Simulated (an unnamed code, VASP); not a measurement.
## Zr in VASP and in the unnamed code

File INCAR:

```
SYSTEM = Zr
AGGAC    = 1.0          
AGGAX    = 1.0          
ALDAC    = 0.0          
ALDAX    = 1.0          
ALGO     = Normal         ! electronic algorithm
EDIFF    = 1E-6           ! SCF threshold, eV
ENCUT    = 500            ! plane-wave cutoff, eV
GGA      = B5             ! functional
GGA_COMPAT= .FALSE.      
ISIF     = 2              ! what is computed and relaxed
ISMEAR   = -1             ! smearing method
LASPH    = .TRUE.         ! aspherical terms in the spheres
LCHARG   = .FALSE.        ! write CHGCAR
LREAL    = .FALSE.        ! projectors in reciprocal space
LWAVE    = .FALSE.        ! write WAVECAR
NBANDS   = 19             ! bands
NELM     = 120            ! most SCF steps
PREC     = Accurate       ! precision mode
SIGMA    = 0.1            ! smearing width, eV
```

KPOINTS

```
k-points
0
G
  13 13 9
  0 0 0
```

POSCAR

```
Zr
1.0
   -2.7507634264      2.7512350824      1.4995276427
    2.7512350824     -2.7507634264      1.4995276427
    2.7503349251      2.7503349251     -1.4986638040
Zr
2
Direct
    0.9999924481      0.0000075519      1.0000000000
    0.7500075519      0.2499924481      0.5000000000
```

Input for the unnamed code:

```yaml
crystal:
  lattice:
    - [-2.7507634264, 2.7512350824, 1.4995276427]
    - [2.7512350824, -2.7507634264, 1.4995276427]
    - [2.7503349251, 2.7503349251, -1.498663804]
  atoms:
    - { symbol: Zr, position: [0.9999924481, 7.5519e-06, 1.0] }
    - { symbol: Zr, position: [0.7500075519, 0.2499924481, 0.5] }
hamiltonian:
  xc: blyp
  pseudopotentials:
    kind: paw
    paw:
      Zr: "pseudopotentials/Zr.paw"
basis:
  ecutwfc: 420
  fft_grid_basis: typed
kpoints:
  mp_grid: { grid: [13, 13, 9], shift: [0, 0, 0] }
magnetization:
  spin_polarized: false
scf:
  occupations: { method: fermi_dirac, width: 0.1 }
  lower_state_search: "off"
output:
  stress: true
```

Alike in both runs: task single point; functional BLYP; k mesh 13 × 13 × 9; occupations fermi-dirac, width 0.1 eV; no spin polarisation.

```csv
,VASP,unnamed code
version,VASP 6.6.1,unnamed code
potentials or method,"VASP PAW PBE potentials, release 64 (Zr_sv)","plane waves (420 eV) with PAW, scalar-relativistic"
plane-wave cutoff (eV),500,420
valence electrons in the cell,24,24
```

|  | VASP | unnamed code | unnamed code less VASP |
| --- | --- | --- | --- |
| pressure (GPa) | 7.2 | 7.1 | -0.14 |
| traceless stress, the component that is largest in VASP (GPa) | 0.23 | 0.25 | +0.016 |

VASP's potentials were made for PBE, not for BLYP. The functional is the same, so the differences come from potentials, cutoffs and numerics.

Run times:

|  | VASP | unnamed code |
| --- | --- | --- |
| wall time | not given | 7.8 s |
| run on | 1 core | 2 threads |
| processor | virtual AMD Turin | Arm Neoverse V1 |
| launch command | `mpirun -np 1 vasp_std > vasp.out` | not recorded |

Each time is that of a single run on a host shared with other jobs, which can slow it. A run may also have computed things that aren't shown. The unnamed code was a development build.
